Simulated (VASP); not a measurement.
Input of a VASP 6.6.1 run:

Contents of INCAR:

```
ALGO = Normal
EDIFF = 1E-6
ENCUT = 500
GGA = CA
GGA_COMPAT = False
ISIF = 2
ISMEAR = -1
LASPH = True
LCHARG = True
LELF = True
LREAL = False
LVHAR = True
LWAVE = False
NBANDS = 19
NELM = 120
PREC = Accurate
SIGMA = 0.15
```

Contents of KPOINTS:

```
k-points
0
Gamma
  4 4 4
```

File POSCAR:

```
RbBi
1.0
    4.1804400000      0.0000000000      0.0000000000
    0.0000000000      4.1804400000      0.0000000000
    0.0000000000      0.0000000000      4.1804400000
Bi Rb
1 1
Direct
    0.5000000000      0.5000000000      0.5000000000
    0.0000000000      0.0000000000      0.0000000000
```

Potentials or basis: VASP PAW LDA potentials, release 64 (Bi_d, Rb_sv).

Run with:

```bash
$ cat potpaw_LDA.64/Bi_d/POTCAR potpaw_LDA.64/Rb_sv/POTCAR > POTCAR
$ mpirun -np 1 vasp_std > vasp.out
```

**Question.** Predict the band gap on the k mesh.

**Answer.** Zero (band 12 reaches 4.19 eV, above the bottom of band 13 at 1.33 eV).

**Question.** What does it give for the pressure?

**Answer.** -0.1 GPa.

Caveat: the k points lie up to 0.38 Å⁻¹ apart; spin-orbit coupling is left out, which moves the levels of the heavy elements.

The LDA single point behind this (2 atoms in its input) needed 24 s of wall time on one MPI rank of Intel Xeon 8259CL. The host was shared, so the time is rough.
